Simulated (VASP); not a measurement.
# BP in VASP: settings compared

Aim: see how the results for BP move with the level of theory and the settings. Levels: r2SCAN, PBE. Tasks: single point.

All numbers are computed with VASP 6.6.1; they aren't measurements. Logs are shortened: lines on timing, memory, paths and dates and some standing lists are left out, and cuts for length are marked.

## (1) The cell of the first run

It takes space group F-43m (No. 216, cubic). Conventional cell: a = 4.491 Å, b = 4.491 Å, c = 4.491 Å, α = 90.00°, β = 90.00°, γ = 90.00°. B (site symmetry -43m) has 4 P at 1.94 Å within 2.6 Å. P (site symmetry -43m) has 4 B at 1.94 Å within 2.6 Å.

## (2) Single point, r2SCAN (strain -1.0%)

Contents of POSCAR:

```
BP
1.0
    0.0000000000      2.2456325213      2.2456325213
    2.2456325213      0.0000000000      2.2456325213
    2.2456325213      2.2456325213      0.0000000000
B P
1 1
Direct
    0.0000000000      0.0000000000      0.0000000000
    0.2500000000      0.2500000000      0.2500000000
```

Contents of INCAR.step1:

```
SYSTEM = BP
PREC = Accurate
ENCUT = 520
ISMEAR = 0
SIGMA = 0.01
LREAL = .FALSE.
LASPH = .TRUE.
NELM = 80
NBANDS = 11
GGA = PE
ALGO = Normal
EDIFF = 1E-4
LWAVE = .TRUE.
LCHARG = .FALSE.
```

Contents of INCAR.step2:

```
SYSTEM = BP
PREC = Accurate
ENCUT = 520
EDIFF = 1E-7
ISMEAR = 0
SIGMA = 0.01
LREAL = .FALSE.
LASPH = .TRUE.
NELM = 80
ALGO = Normal
ISIF = 2
LWAVE = .FALSE.
LCHARG = .FALSE.
METAGGA = R2SCAN
LMIXTAU = .TRUE.
NBANDS = 11
ISTART = 1
```

Contents of KPOINTS:

```
regular mesh
0
G
  10 10 10
  0 0 0
```

Potentials or basis: VASP PAW PBE potentials, release 64 (B, P).

On the command line:

```sh
$ cat potpaw_PBE.64/B/POTCAR potpaw_PBE.64/P/POTCAR > POTCAR
$ cp INCAR.step1 INCAR
$ mpirun -np 1 vasp_std > vasp.out
$ cp INCAR.step2 INCAR
$ mpirun -np 1 vasp_std > vasp.out
```

OUTCAR:

```text
SYSTEM = BP
   PREC = Accurate
   ENCUT = 520
   EDIFF = 1E-7
   ISMEAR = 0
   LREAL = .FALSE.
   LASPH = .TRUE.
   NELM = 80
   ISIF = 2
   METAGGA = R2SCAN
   ISTART = 1

 ion  position               nearest neighbor table
   1  0.000  0.000  0.000-   2 1.94   2 1.94   2 1.94   2 1.94
   2  0.250  0.250  0.250-   1 1.94   1 1.94   1 1.94   1 1.94

  LATTYP: Found a face centered cubic cell.
 ALAT       =     4.4912650426

  Lattice vectors:

 A1 = (   0.0000000000,   2.2456325213,   2.2456325213)
 A2 = (   2.2456325213,   0.0000000000,   2.2456325213)
 A3 = (   2.2456325213,   2.2456325213,   0.0000000000)

Analysis of symmetry for initial positions (statically):
=====================================================================
 Subroutine PRICEL returns:
 Original cell was already a primitive cell.

 Routine SETGRP: Setting up the symmetry group for a
 face centered cubic supercell.

 Subroutine GETGRP returns: Found 24 space group operations
 (whereof 24 operations were pure point group operations)
 out of a pool of 48 trial point group operations.

The static configuration has the point symmetry T_d .

Analysis of symmetry for dynamics (positions and initial velocities):
=====================================================================
 Subroutine PRICEL returns:
 Original cell was already a primitive cell.

 Routine SETGRP: Setting up the symmetry group for a
 face centered cubic supercell.

 Subroutine GETGRP returns: Found 24 space group operations
 (whereof 24 operations were pure point group operations)
 out of a pool of 48 trial point group operations.

The dynamic configuration has the point symmetry T_d .

 Subroutine INISYM returns: Found 24 space group operations
 (whereof 24 operations are pure point group operations),
 and found     1 'primitive' translations

----------------------------------------------------------------------------------------

                                     Primitive cell

  volume of cell :      22.6488

  direct lattice vectors                    reciprocal lattice vectors
     0.000000000  2.245632521  2.245632521    -0.222654417  0.222654417  0.222654417
     2.245632521  0.000000000  2.245632521     0.222654417 -0.222654417  0.222654417
     2.245632521  2.245632521  0.000000000     0.222654417  0.222654417 -0.222654417

  length of vectors
     3.175803968  3.175803968  3.175803968     0.385648763  0.385648763  0.385648763

  position of ions in fractional coordinates (direct lattice)
     0.000000000  0.000000000  0.000000000
     0.250000000  0.250000000  0.250000000

  ion indices of the primitive-cell ions
   primitive index   ion index
                 1           1
                 2           2

----------------------------------------------------------------------------------------

 KPOINTS: regular mesh

Automatic generation of k-mesh.
 Grid dimensions read from file:
 generate k-points for:   10   10   10

 Generating k-lattice:

  Cartesian coordinates                     Fractional coordinates (reciprocal lattice)
    -0.022265442  0.022265442  0.022265442     0.100000000  0.000000000  0.000000000
     0.022265442 -0.022265442  0.022265442     0.000000000  0.100000000  0.000000000
     0.022265442  0.022265442 -0.022265442     0.000000000  0.000000000  0.100000000

  Length of vectors
     0.038564876  0.038564876  0.038564876

  Shift w.r.t. Gamma in fractional coordinates (k-lattice)
     0.000000000  0.000000000  0.000000000

 Subroutine IBZKPT returns following result:
 ===========================================

 Found     47 irreducible k-points:

 Following reciprocal coordinates:
            Coordinates               Weight
  0.000000  0.000000  0.000000      1.000000
  0.100000  0.000000  0.000000      8.000000
  0.200000  0.000000  0.000000      8.000000
  0.300000  0.000000  0.000000      8.000000
  0.400000  0.000000  0.000000      8.000000
  0.500000  0.000000  0.000000      4.000000
[... 16 lines left out ...]
  0.300000  0.300000  0.000000      6.000000
  0.400000  0.300000  0.000000     24.000000
 [... further k-points ...]
   k-points           NKPTS =     47   k-points in BZ     NKDIM =     47   number of bands    NBANDS=     11
   number of dos      NEDOS =    301   number of ions     NIONS =      2
   total plane-waves  NPLWV =  13824
   dimension x,y,z NGX =    24 NGY =   24 NGZ =   24
   dimension x,y,z NGXF=    48 NGYF=   48 NGZF=   48
   ions per type =               1   1
   NGX,Y,Z   is equivalent  to a cutoff of  12.56, 12.56, 12.56 a.u.
   NGXF,Y,Z  is equivalent  to a cutoff of  25.13, 25.13, 25.13 a.u.
 SYSTEM =  BP
   PREC   = accura    normal or accurate (medium, high low for compatibility)
   ISTART =      1    job   : 0-new  1-cont  2-samecut
   ICHARG =      0    charge: 1-file 2-atom 10-const
   ISPIN  =      1    spin polarized calculation?
   LNONCOLLINEAR =      F non collinear calculations
   LSORBIT =      F    spin-orbit coupling
   LASPH  =      T    aspherical Exc in radial PAW
   ENCUT  =  520.0 eV  38.22 Ry    6.18 a.u.   5.90  5.90  5.90*2*pi/ulx,y,z
   NELM   =     80;   NELMIN=  2; NELMDL=  0     # of ELM steps
   EDIFF  = 0.1E-06   stopping-criterion for ELM
   LREAL  =      F    real-space projection
   EDIFFG = 0.1E-05   stopping-criterion for IOM
   NSW    =      0    number of steps for IOM
   IBRION =     -1    ionic relax: 0-MD 1-quasi-New 2-CG
   NFREE  =      0    steps in history (QN), initial steepest desc. (CG)
   ISIF   =      2    stress and relaxation
   ISYM   =      2    0-nonsym 1-usesym 2-fastsym
   POTIM  = 0.5000    time-step for ionic-motion
   TEBEG  =    0.0;   TEEND  =   0.0 temperature during run
   PSTRESS=    0.0 pullay stress
   NELECT =       8.0000    total number of electrons
   NUPDOWN=      -1.0000    fix difference up-down
   EMIN   =  10.00;   EMAX   =-10.00  energy-range for DOS
   EFERMI =   0.00;   METHOD = LEGACY
   ISMEAR =     0;   SIGMA  =   0.01  broadening in eV -4-tet -1-fermi 0-gaus
   EFERMI_NEDOS =   21; number of points for ismear=-14 and -15
   IALGO  =     38    algorithm
   IMIX   =      4    mixing-type and parameters
     AMIX     =   0.40;   BMIX     =  1.00
     AMIX_MAG =   1.60;   BMIX_MAG =  1.00
  volume/ion in A,a.u.               =      11.32        76.42
  Fermi-wavevector in a.u.,A,eV,Ry     =   1.157238  2.186863 18.220929  1.339201
  Thomas-Fermi vector in A             =   2.293851
   LORBIT       =      0    0 simple, 1 ext, 2 COOP (PROOUT), +10 PAW based schemes
   METAGGA = R2SCAN    functional components
   LHFCALC =     F    Hartree Fock is set to
   AEXX    =    0.0000 exact exchange contribution
   IVDW    =     0    specifies the selected vdW correction
   LEPSILON=     F    determine dielectric tensor
   LRPA    =     F    only Hartree local field effects (RPA)
 non-spin polarized calculation
 Gauss-broadening in eV      SIGMA  =   0.01
  energy-cutoff  :      520.00
  volume of cell :       22.65
 maximum number of plane-waves:       620
   NGX = 11   NGY = 11   NGZ = 11

 number of electron       8.0000001 magnetization

 Free energy of the ion-electron system (eV)
  ---------------------------------------------------
  ext. energy  EPLUGINS =         0.00000000
  ---------------------------------------------------
  free energy    TOTEN  =       -17.30175954 eV

  energy without entropy =      -17.30175954  energy(sigma->0) =      -17.30175954

 E-fermi :   7.8058     XC(G=0): -11.6421

 val. band max:        7.7628612043   @ k =   0.0000   0.0000   0.0000
 cond. band min:       9.1677238421   @ k =   0.4000   0.4000   0.0000
 fundamental gap:      1.4048626378
 Fermi energy:         7.8057944747

 k-point     1 :       0.0000    0.0000    0.0000
  band No.  band energies     occupation
      1      -8.7862      2.00000
      2       7.7629      2.00000
      3       7.7629      2.00000
      4       7.7629      2.00000
      5      11.4521      0.00000
      6      11.4521      0.00000
      7      11.4521      0.00000
      8      16.2765      0.00000
      9      20.4085      0.00000
     10      20.4977      0.00000
     11      20.4977      0.00000

 k-point     2 :       0.1000    0.0000    0.0000
  band No.  band energies     occupation
      1      -8.5920      2.00000
      2       6.3691      2.00000
      3       7.4428      2.00000
      4       7.4428      2.00000
      5      11.8980      0.00000
      6      11.8980      0.00000
      7      11.9744      0.00000
      8      16.7852      0.00000
      9      19.8045      0.00000
     10      19.8045      0.00000
     11      21.0162      0.00000

 k-point     3 :       0.2000    0.0000    0.0000
  band No.  band energies     occupation
      1      -8.0165      2.00000
      2       3.8575      2.00000
      3       6.8367      2.00000
      4       6.8367      2.00000
      5      12.2813      0.00000
      6      12.6769      0.00000
      7      12.6769      0.00000
      8      17.9381      0.00000
      9      19.1954      0.00000
     10      19.1954      0.00000
     11      21.8840      0.00000

 k-point     4 :       0.3000    0.0000    0.0000
  band No.  band energies     occupation
      1      -7.0901      2.00000
      2       1.3207      2.00000
      3       6.3072      2.00000
      4       6.3072      2.00000
      5      12.2367      0.00000
      6      13.0067      0.00000
      7      13.0067      0.00000
      8      18.7782      0.00000
      9      19.8707      0.00000
     10      19.8707      0.00000
     11      22.1755      0.00000
[... 239 lines left out ...]
 k-point    22 :      -0.2000    0.2000    0.0000
  band No.  band energies     occupation
      1      -6.7749      2.00000
      2       2.1465      2.00000
      3       3.2617      2.00000
      4       6.4161      2.00000
      5      12.6874      0.00000
      6      13.5357      0.00000
      7      14.7367      0.00000
      8      16.9745      0.00000
      9      17.7686      0.00000
     10      22.5659      0.00000
     11      25.0442      0.00000

 k-point    23 :       0.3000    0.3000    0.0000
  band No.  band energies     occupation
      1      -6.5020      2.00000
      2       2.6154      2.00000
      3       4.2674      2.00000
      4       4.2674      2.00000
      5       9.4797      0.00000
      6      12.0000      0.00000
      7      17.4604      0.00000
      8      17.4604      0.00000
      9      22.1978      0.00000
     10      22.9526      0.00000
     11      25.8408      0.00000

 k-point    24 :       0.4000    0.3000    0.0000
  band No.  band energies     occupation
      1      -5.6051      2.00000
      2       1.1705      2.00000
      3       3.3852      2.00000
      4       3.9487      2.00000
      5       9.7815      0.00000
      6      11.7045      0.00000
      7      18.1191      0.00000
      8      18.1631      0.00000
      9      23.1962      0.00000
     10      23.9776      0.00000
     11      26.3878      0.00000

 [... further k-points ...]

------------------------ aborting loop because EDIFF is reached ----------------------------------------

  FORCE on cell =-STRESS in cart. coord.  units (eV):
  Direction    XX          YY          ZZ          XY          YZ          ZX
  --------------------------------------------------------------------------------------
  -------------------------------------------------------------------------------------
  Total        0.6861006      0.6861006      0.6861006     -0.0000000      0.0000000      0.0000000
  in kB       48.5346967     48.5346967     48.5346967     -0.0000000      0.0000000      0.0000000
  external PRESSURE =      48.5346967 kB  Pullay stress =       0.0000000 kB

 VOLUME and BASIS-vectors are now :
 -----------------------------------------------------------------------------
  energy-cutoff  :      520.00
  volume of cell :       22.65
      direct lattice vectors                 reciprocal lattice vectors
     0.000000000  2.245632521  2.245632521    -0.222654417  0.222654417  0.222654417
     2.245632521  0.000000000  2.245632521     0.222654417 -0.222654417  0.222654417
     2.245632521  2.245632521  0.000000000     0.222654417  0.222654417 -0.222654417

 POSITION                                       TOTAL-FORCE (eV/Angst)
 -----------------------------------------------------------------------------------
      0.00000      0.00000      0.00000         0.000000      0.000000     -0.000000
      1.12282      1.12282      1.12282        -0.000000     -0.000000      0.000000
 -----------------------------------------------------------------------------------
    total drift:                                0.000000      0.000000      0.000000

  FREE ENERGIE OF THE ION-ELECTRON SYSTEM (eV)
  ---------------------------------------------------
  free  energy   TOTEN  =       -17.3017595393 eV

  energy  without entropy=      -17.3017595393  energy(sigma->0) =      -17.30175954
```

Wall time 19 s (1 thread of Intel Xeon 6975P-C (Granite Rapids), shared host); peak memory 0.14 GiB.

What came out:

| Property | Result |
| --- | --- |
| Free energy | -17.3018 eV |
| Pressure | 4.9 GPa |
| Band gap on the k mesh | 1.40 eV, indirect (least direct gap 3.69 eV) |

Levels at points of the mesh, in eV from the valence-band top:
| k point | band 2 | band 3 | band 4 | band 5 | band 6 | band 7 |
| --- | --- | --- | --- | --- | --- | --- |
| (0.00, 0.00, 0.00) | 0.00 | 0.00 | 0.00 | 3.69 | 3.69 | 3.69 |
| (0.50, 0.00, 0.00) | -9.73 | -1.90 | -1.90 | 4.34 | 5.05 | 5.05 |
| (0.50, 0.50, 0.00) | -9.30 | -4.46 | -4.46 | 1.48 | 1.88 | 13.37 |

Caveat: the cell differs from its parent crystal (strain -1.0%); the PAW data sets were made with another functional, which shifts forces and pressure a little. A k mesh can miss the band edges.

[end of part 1 of 2]
